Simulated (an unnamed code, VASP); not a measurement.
One calculation of PN, two programs

```xyz
8
Lattice="3.4880 0.0000 0.0000 0.0000 6.0550 0.0000 -2.2804 0.0000 3.8429" Properties=species:S:1:pos:R:3 pbc="T T T"
P     1.4862    5.6739    2.5621
P     2.6264    3.4087    0.6407
P    -1.4187    2.6464    3.2022
P    -0.2785    0.3811    1.2807
N     2.9861    5.0520    0.1417
N     1.8459    4.0306    2.0631
N    -0.6382    2.0245    1.7798
N    -1.7784    1.0031    3.7012
```

Change from the starting cell: the structure that the rattled cell fell into.

Alike in both runs: task relaxation of cell and atoms; functional PBE; k mesh 6 × 4 × 4; occupations gaussian, width 0.1 eV; no spin polarisation.

```csv
,VASP,unnamed code
version,VASP 6.6.1,unnamed code
potentials or method,"VASP PAW PBE potentials, release 64 (P, N)","scalar-relativistic, plane waves, PAW"
plane-wave cutoff (eV),600,420
valence electrons in the cell,40,40
```

The unnamed code gave:

```
gap on the k mesh at the Fermi level, each at its own relaxed structure (eV)  : 1.03
relaxed volume (Å³/atom)                                                      : 10.15
relaxed length of the cell vector where the two differ most in proportion (Å) : 6.055
```

Problem. What did VASP give for the same quantities?

Solution. gap on the k mesh at the Fermi level, each at its own relaxed structure (eV): 1.02; relaxed volume (Å³/atom): 10.12; relaxed length of the cell vector where the two differ most in proportion (Å): 6.046.

Time and hardware:

- unnamed code: 14 s of wall time on 1 thread of an Arm Neoverse V1, started by `dft run input.yaml --threads 1 --pin off --max-ram 2560MiB --backend cpu --events-out ev --progress --plain --runs-dir out`.

Each time is that of a single run on a shared host, so it is rough. The unnamed code's time covers its whole relaxation, of 2 steps. The unnamed code was a development build. These times show the scale of the cost.
